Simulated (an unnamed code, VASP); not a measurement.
**Zr2Si3 in VASP and in the unnamed code**

File INCAR:

```
SYSTEM = Zr2Si3
  PREC = Accurate
  ENCUT = 600
  EDIFF = 1E-7
  ISMEAR = 0
  SIGMA = 0.1
  LREAL = .FALSE.
  LASPH = .TRUE.
  NELM = 100
  ALGO = Normal
  ISIF = 3
  LWAVE = .FALSE.
  LCHARG = .FALSE.
  GGA = PE
  IBRION = 2
  NSW = 90
  EDIFFG = -0.04
```

Contents of KPOINTS:

```
regular mesh
0
G
  4 4 4
  0 0 0
```

The input POSCAR:

```
Zr2Si3
1.0
    4.4926824800      0.0000000000      0.0000000000
    0.0000000000      4.4926824800      0.0000000000
    0.0000000000      0.0000000000      4.4926824800
Zr Si
2 3
Direct
    0.0000000000      0.0000000000      0.0000000000
    0.5000000000      0.5000000000      0.5000000000
    0.5000000000      0.0000000000      0.0000000000
    0.0000000000      0.5000000000      0.0000000000
    0.0000000000      0.0000000000      0.5000000000
```

Input for the unnamed code:

```yaml
crystal:
  lattice:
    - [4.49268248, 0.0, 0.0]
    - [0.0, 4.49268248, 0.0]
    - [0.0, 0.0, 4.49268248]
  atoms:
    - { symbol: Zr, position: [0.0, 0.0, 0.0] }
    - { symbol: Zr, position: [0.5, 0.5, 0.5] }
    - { symbol: Si, position: [0.5, 0.0, 0.0] }
    - { symbol: Si, position: [0.0, 0.5, 0.0] }
    - { symbol: Si, position: [0.0, 0.0, 0.5] }
basis:
  ecutwfc: 420
kpoints:
  mp_grid: { grid: [4, 4, 4] }
hamiltonian:
  xc: pbe
scf:
  occupations: { method: gaussian, width: 0.1 }
  lower_state_search: "off"
output:
  forces: true
  stress: true
  eigenvalues: true
relax:
  adjacent_minimum: "off"
  f_tol: 0.04
  max_steps: 70
  cell: { stress_tol: 0.4 }
```

Alike in both runs: task relaxation of cell and atoms; functional PBE; k mesh 4 × 4 × 4; occupations gaussian, width 0.1 eV; no spin polarisation.

|  | VASP | unnamed code |
| --- | --- | --- |
| version | VASP 6.6.1 | unnamed code |
| potentials or method | VASP PAW PBE potentials, release 64 (Zr_sv, Si), cutoff 600 eV | scalar-relativistic, plane waves, PAW |
| valence electrons in the cell | 36 | 36 |

VASP gave:

| Property | Result |
| --- | --- |
| gap on the k mesh at the Fermi level, each at its own relaxed structure (eV) | none |
| relaxed volume (Å³/atom) | 22.89 |
| relaxed length of the cell vector where the two differ most in proportion (Å) | 4.855 |

Q: Which values does the unnamed code return?

A: gap on the k mesh at the Fermi level, each at its own relaxed structure (eV): none; relaxed volume (Å³/atom): 23.01; relaxed length of the cell vector where the two differ most in proportion (Å): 4.864.

A gap of «none» marks a metal or a gap that the smearing closes.

Noted on VASP's run: the volume moved by over 15 %.

Run times:

- unnamed code: 17 s of wall time on 1 thread of an Intel Xeon at 2.5 GHz (Skylake/Cascade Lake), started by `dft run input.yaml --threads 1 --pin off --max-ram 2560MiB --backend cpu --events-out ev --progress --plain --runs-dir out`.

Each time is that of a single run on a host shared with other jobs, which can slow it. The unnamed code's time covers its whole relaxation, of 5 steps. The unnamed code was a development build. These times show the scale of the cost.
